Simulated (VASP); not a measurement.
Wanted: the native input for a VASP 6.6.1 run.

```
Task                   : single point
Functional             : r2SCAN
Potentials or basis    : VASP PAW PBE potentials, release 64 (In_d, Sb)
Cutoff                 : 520 eV
k mesh                 : 6 × 6 × 6
Occupations            : fermi-dirac, width 0.02 eV
Spin                   : non-collinear spin, zero start, spin-orbit coupling
Starting moments       : [[0.0, 0.0, 0.0], [0.0, 0.0, 0.0]] μB
Dipole correction      : no
Further INCAR settings : ALGO = Normal; EDIFF = 1e-06; NBANDS = 30
```

The system is InSb.

```
In Sb
1.0
    -0.10407    3.27383    3.27383
     3.27383   -0.10407    3.27383
     3.27383    3.27383   -0.10407
In Sb
1 1
Direct
  0.99746 0.99746 0.99746
  0.25254 0.25254 0.25254
```

This cell differs from its parent crystal: epitaxial 111 strain +3.0%.

One way to write it, as run:

POSCAR

```
InSb
1.0
   -0.1040675326      3.2738308755      3.2738308755
    3.2738308755     -0.1040675326      3.2738308755
    3.2738308755      3.2738308755     -0.1040675326
In Sb
1 1
Direct
   -0.0025395477     -0.0025395477     -0.0025395477
    0.2525395477      0.2525395477      0.2525395477
```

INCAR.step1

```
PREC     = Accurate       # precision mode
ENCUT    = 520            # plane-wave cutoff, eV
ISMEAR   = -1             # smearing method
SIGMA    = 0.02           # smearing width, eV
LREAL    = F              # projectors in reciprocal space
LASPH    = T              # aspherical terms in the spheres
NELM     = 150            # most SCF steps
LNONCOLLINEAR= T              # non-collinear magnetism
MAGMOM   = 0 0 0 0 0 0    # initial moments
LSORBIT  = T              # spin-orbit coupling
GGA_COMPAT= F            
NBANDS   = 30             # bands
GGA      = PE             # functional
ALGO     = Normal         # electronic algorithm
EDIFF    = 1E-4           # SCF threshold, eV
LWAVE    = T              # write WAVECAR
LCHARG   = F              # write CHGCAR
```

INCAR.step2

```
PREC     = Accurate       # precision mode
ENCUT    = 520            # plane-wave cutoff, eV
EDIFF    = 1E-6           # SCF threshold, eV
ISMEAR   = -1             # smearing method
SIGMA    = 0.02           # smearing width, eV
LREAL    = F              # projectors in reciprocal space
LASPH    = T              # aspherical terms in the spheres
NELM     = 150            # most SCF steps
ALGO     = Normal         # electronic algorithm
ISIF     = 2              # what is computed and relaxed
LWAVE    = F              # write WAVECAR
LCHARG   = T              # write CHGCAR
LNONCOLLINEAR= T              # non-collinear magnetism
MAGMOM   = 0 0 0 0 0 0    # initial moments
LORBIT   = 11             # projections on sites
LSORBIT  = T              # spin-orbit coupling
GGA_COMPAT= F            
LORBMOM  = T            
METAGGA  = R2SCAN         # meta-GGA
LMIXTAU  = T            
LVHAR    = T            
NBANDS   = 30             # bands
ISTART   = 1
```

KPOINTS

```
Automatic mesh
0
Gamma
  6 6 6
```

Potentials or basis: VASP PAW PBE potentials, release 64 (In_d, Sb).

Launch:

```console
$ cat potpaw_PBE.64/In_d/POTCAR potpaw_PBE.64/Sb/POTCAR > POTCAR
$ cp INCAR.step1 INCAR
$ mpirun -np 1 vasp_ncl > vasp.out
$ cp INCAR.step2 INCAR
$ mpirun -np 1 vasp_ncl > vasp.out
```

It gave:

```yaml
Pressure: -1.6 GPa
Largest_force: 0.004 eV/Å
Net_moment: 0.00 μB per cell
Valence_electrons_inside_the_program's_atomic_spheres: In 11.40; Sb 2.45
```

Caveat: the cell differs from its parent crystal (epitaxial 111 strain +3.0%); the PAW data sets were made with another functional, which shifts forces and pressure a little.

Wall time 12 min on 1 thread of Intel(R) Xeon(R) Platinum 8488C (Sapphire Rapids), with other jobs on the host, peak memory 0.56 GiB.
